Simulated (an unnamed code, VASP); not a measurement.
## KAgAuC6N6 in VASP and in the unnamed code

File INCAR:

```
PREC     = Accurate       # precision mode
ENCUT    = 520            # plane-wave cutoff, eV
EDIFF    = 1E-6           # SCF threshold, eV
ISMEAR   = 0              # smearing method
SIGMA    = 0.1            # smearing width, eV
LREAL    = Auto         
LASPH    = True           # aspherical terms in the spheres
NELM     = 150            # most SCF steps
ALGO     = Normal         # electronic algorithm
ISIF     = 2              # what is computed and relaxed
LWAVE    = False          # write WAVECAR
LCHARG   = True           # write CHGCAR
ISPIN    = 2              # spin polarisation
MAGMOM   = 0 1 0 0 0 0 0 0 1 0 0 0 0 0 0 # initial moments
LORBIT   = 11             # projections on sites
LMAXMIX  = 4              # l up to which the mixer works
GGA      = PE             # functional
LELF     = True           # ELF
LVHAR    = True         
NBANDS   = 60             # bands
```

File KPOINTS:

```
Automatic mesh
0
Gamma
  4 4 4
```

File POSCAR:

```
KAgAuC6N6
1.0
    0.0000000000      5.1995000000      5.1995000000
    5.1995000000      0.0000000000      5.1995000000
    5.1995000000      5.1995000000      0.0000000000
K Ag C Au N
1 1 6 1 6
Direct
    0.7500000000      0.7500000000      0.7500000000
    0.0000000000      0.0000000000      0.0000000000
    0.8055582300      0.1944417700      0.1944417700
    0.1944417700      0.1944417700      0.8055582300
    0.8055582300      0.1944417700      0.8055582300
    0.1944417700      0.8055582300      0.8055582300
    0.8055582300      0.8055582300      0.1944417700
    0.1944417700      0.8055582300      0.1944417700
    0.5000000000      0.5000000000      0.5000000000
    0.6930474100      0.3069525900      0.3069525900
    0.3069525900      0.3069525900      0.6930474100
    0.6930474100      0.3069525900      0.6930474100
    0.3069525900      0.6930474100      0.6930474100
    0.6930474100      0.6930474100      0.3069525900
    0.3069525900      0.6930474100      0.3069525900
```

Input for the unnamed code:

```yaml
crystal:
  lattice:
    - [0.0, 5.1995, 5.1995]
    - [5.1995, 0.0, 5.1995]
    - [5.1995, 5.1995, 0.0]
  atoms:
    - { symbol: K, position: [0.75, 0.75, 0.75] }
    - { symbol: Ag, position: [0.0, 0.0, 0.0], spin: 1.0 }
    - { symbol: C, position: [0.80555823, 0.19444177, 0.19444177] }
    - { symbol: C, position: [0.19444177, 0.19444177, 0.80555823] }
    - { symbol: C, position: [0.80555823, 0.19444177, 0.80555823] }
    - { symbol: C, position: [0.19444177, 0.80555823, 0.80555823] }
    - { symbol: C, position: [0.80555823, 0.80555823, 0.19444177] }
    - { symbol: C, position: [0.19444177, 0.80555823, 0.19444177] }
    - { symbol: Au, position: [0.5, 0.5, 0.5], spin: 1.0 }
    - { symbol: "N", position: [0.69304741, 0.30695259, 0.30695259] }
    - { symbol: "N", position: [0.30695259, 0.30695259, 0.69304741] }
    - { symbol: "N", position: [0.69304741, 0.30695259, 0.69304741] }
    - { symbol: "N", position: [0.30695259, 0.69304741, 0.69304741] }
    - { symbol: "N", position: [0.69304741, 0.69304741, 0.30695259] }
    - { symbol: "N", position: [0.30695259, 0.69304741, 0.30695259] }
basis:
  ecutwfc: 420
kpoints:
  mp_grid: { grid: [4, 4, 4] }
hamiltonian:
  xc: pbe
scf:
  occupations: { method: gaussian, width: 0.1 }
  lower_state_search: "off"
output:
  forces: true
  stress: true
  eigenvalues: true
  populations: true
magnetization:
  spin_polarized: true
```

Alike in both runs: task single point; functional PBE; k mesh 4 × 4 × 4; occupations gaussian, width 0.1 eV; collinear spin.

|  | VASP | unnamed code |
| --- | --- | --- |
| version | VASP 6.6.1 | unnamed code |
| potentials or method | VASP PAW PBE potentials, release 64 (K_sv, Ag, C, Au, N) | scalar-relativistic, plane waves, PAW |
| plane-wave cutoff (eV) | 520 | 420 |
| valence electrons in the cell | 85 | 101 |

|  | VASP | unnamed code | unnamed code less VASP |
| --- | --- | --- | --- |
| gap on the k mesh at the Fermi level (eV) | none | none | - |
| pressure (GPa) | 18.1 | 17.8 | -0.24 |
| rms of the force components (eV/Å) | 1.157 | 1.362 | +0.2054 |
| net moment per atom (μB) | 0.00 | 0.00 | 0.000 |

Atom by atom the forces differ by 0.206 eV/Å (rms over components). A gap of «none» marks a metal or a gap that the smearing closes. The functional is the same, so the differences come from potentials, cutoffs and numerics. VASP's potentials hold 85 valence electrons a cell and the unnamed code's 101, so a difference there can come from the potentials and not from the codes. The unnamed code's warnings: seeded moment not kept.

Spin-orbit coupling is off throughout. Noted on VASP's run: the standard files for N, O and F lose accuracy on very short bonds.

Cost of the runs:

- unnamed code: 22 s of wall time on 1 thread of an AMD EPYC 9R45 (Zen 5), started by `dft run input.yaml --threads 1 --pin off --max-ram 2560MiB --backend cpu --events-out ev --progress --plain --runs-dir out`.

Each time is that of a single run on a host shared with other jobs, which can slow it. A run may also have computed things that aren't shown. The unnamed code was a development build.
